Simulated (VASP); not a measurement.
# LiF: single point with PBE

LiF:

```
Li F
1.0
     2.87590    0.00000    0.00000
     0.00000    2.87590    0.00000
     0.00000    0.00000    4.06713
Li F
2 2
Direct
  0.00000 0.00000 0.00000
  0.50000 0.50000 0.50000
  0.50000 0.50000 0.00000
  0.00000 0.00000 0.50000
```

```yaml
Program: VASP 6.6.1
Task: single point
Functional: PBE
Potentials_or_basis: VASP PAW PBE potentials, release 64 (Li_sv, F)
Cutoff: 750 eV
k_mesh: 6 × 6 × 4
Occupations: gaussian, width 0.1 eV
Spin: no spin polarisation
```

```json
{
  "Pressure": "-0.7 GPa",
  "Band gap on the k mesh": "8.83 eV"
}
```

Levels at points of the mesh, in eV from the valence-band top:
| k point | band 8 | band 9 | band 10 | band 11 | band 12 | band 13 |
| --- | --- | --- | --- | --- | --- | --- |
| (0.00, 0.00, 0.00) | 0.00 | 0.00 | 0.00 | 8.83 | 14.54 | 16.34 |
| (0.50, 0.00, 0.00) | -1.27 | -0.23 | -0.23 | 11.87 | 11.87 | 15.57 |
| (0.50, 0.50, 0.00) | -0.96 | -0.96 | -0.96 | 14.54 | 14.54 | 16.34 |
| (0.00, 0.00, 0.50) | -0.49 | -0.49 | -0.49 | 11.14 | 11.14 | 18.57 |
| (0.50, 0.00, 0.50) | -0.22 | -0.22 | -0.22 | 10.63 | 10.63 | 16.39 |
| (0.50, 0.50, 0.50) | -1.99 | -0.77 | -0.77 | 14.82 | 14.82 | 14.82 |

Run time: 14 s on 1 thread of Intel Xeon 8481C (shared host), peak memory 0.18 GiB.
